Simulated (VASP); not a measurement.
**Ag: single point with PBEsol**

The system is Ag.

```
CELL_PARAMETERS angstrom
2.75238 0.00000 0.00000
-1.37619 2.38363 0.00000
0.00000 0.00000 4.50309
ATOMIC_POSITIONS crystal
Ag 0.33333 0.66667 0.25000
Ag 0.66667 0.33333 0.75000
```

This cell differs from its parent crystal: strain -0.040 along x and y, -0.040 along z.

```yaml
Program: VASP 6.6.1
Task: single point
Functional: PBEsol
Potentials_or_basis: VASP PAW PBE potentials, release 64 (Ag)
Cutoff: 520 eV
k_mesh: 24 × 24 × 14
Occupations: gaussian, width 0.15 eV
Spin: no spin polarisation
```

```yaml
Pressure: 19.9 GPa
Band_gap_on_the_k_mesh: zero (bands 11 and 12 overlap by 8.07 eV)
```

Stress tensor (GPa, compression positive):
```
19.76  0.00  0.00
 0.00 19.76  0.00
 0.00  0.00 20.14
```

Levels at points of the mesh, in eV from the Fermi level:
| k point | band 7 | band 8 | band 9 | band 10 | band 11 | band 12 | band 13 | band 14 | band 15 | band 16 |
| --- | --- | --- | --- | --- | --- | --- | --- | --- | --- | --- |
| (0.00, 0.00, 0.00) | -4.96 | -4.49 | -4.49 | -3.19 | -3.19 | -0.91 | 4.40 | 15.93 | 17.98 | 18.44 |
| (0.50, 0.00, 0.00) | -4.26 | -3.01 | -2.94 | -2.83 | 0.06 | 1.90 | 7.53 | 7.76 | 10.70 | 11.34 |
| (0.00, 0.00, 0.50) | -5.19 | -5.19 | -3.59 | -3.59 | -3.59 | -3.59 | 12.18 | 12.18 | 16.39 | 16.39 |
| (0.50, 0.00, 0.50) | -3.30 | -3.30 | -2.90 | -2.90 | 0.52 | 0.52 | 5.47 | 5.47 | 14.77 | 14.77 |

Run time: 3.3 min on 1 thread of Intel(R) Xeon(R) Platinum 8259CL CPU @ 2.50GHz (Skylake/Cascade Lake), with other jobs on the host, peak memory 0.31 GiB.

Caveat: the cell differs from its parent crystal (strain -0.040 along x and y, -0.040 along z); the cell stands under pressure; the PAW data sets were made with another functional, which shifts forces and pressure a little.
